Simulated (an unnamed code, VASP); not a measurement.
**Two plane-wave programs on InP**

File INCAR:

```
PREC = Accurate
ENCUT = 500
EDIFF = 1E-6
ISMEAR = 1
SIGMA = 0.1
LREAL = F
LASPH = T
NELM = 120
ALGO = Normal
ISIF = 2
LWAVE = F
LCHARG = F
GGA = PE
NBANDS = 16
GGA_COMPAT = F
```

KPOINTS

```
regular mesh
0
Gamma
  3 3 3
```

The input POSCAR:

```
InP
1.0
    0.0000000000      2.9305000000      2.9305000000
    2.9305000000      0.0000000000      2.9305000000
    2.9305000000      2.9305000000      0.0000000000
In P
1 1
Direct
    0.0022564825      0.0011736777     -0.0042770785
    0.2416351780      0.2456491477      0.2658551163
```

Input for the unnamed code:

```yaml
crystal:
  lattice:
    - [0.0, 2.9305, 2.9305]
    - [2.9305, 0.0, 2.9305]
    - [2.9305, 2.9305, 0.0]
  atoms:
    - { symbol: In, position: [0.002256482533776249, 0.0011736776588387723, -0.004277078471742904] }
    - { symbol: P, position: [0.24163517803188447, 0.24564914765267, 0.2658551163469252] }
basis:
  ecutwfc: 550.0
kpoints:
  mp_grid:
    grid: [3, 3, 3]
hamiltonian:
  xc: pbe
  pseudopotentials:
    kind: paw
scf:
  occupations:
    method: methfessel_paxton
output:
  forces: true
```

Alike in both runs: task single point; functional PBE; k mesh 3 × 3 × 3; no spin polarisation.

|  | VASP | unnamed code |
| --- | --- | --- |
| version | VASP 6.6.1 | unnamed code |
| potentials or method | VASP PAW PBE potentials, release 64 (In_d, P), cutoff 500 eV | plane waves, PAW |
| occupations | methfessel-paxton of order 1, width 0.1 eV | methfessel-paxton of order 1 |
| valence electrons in the cell | 18 | 18 |

```csv
,VASP,unnamed code,unnamed code less VASP
rms of the force components (eV/Å),0.377,0.381,+0.0037
```

Atom by atom the forces differ by 0.005 eV/Å (rms over components).

The k mesh is coarse, so the values compare programs but aren't converged.
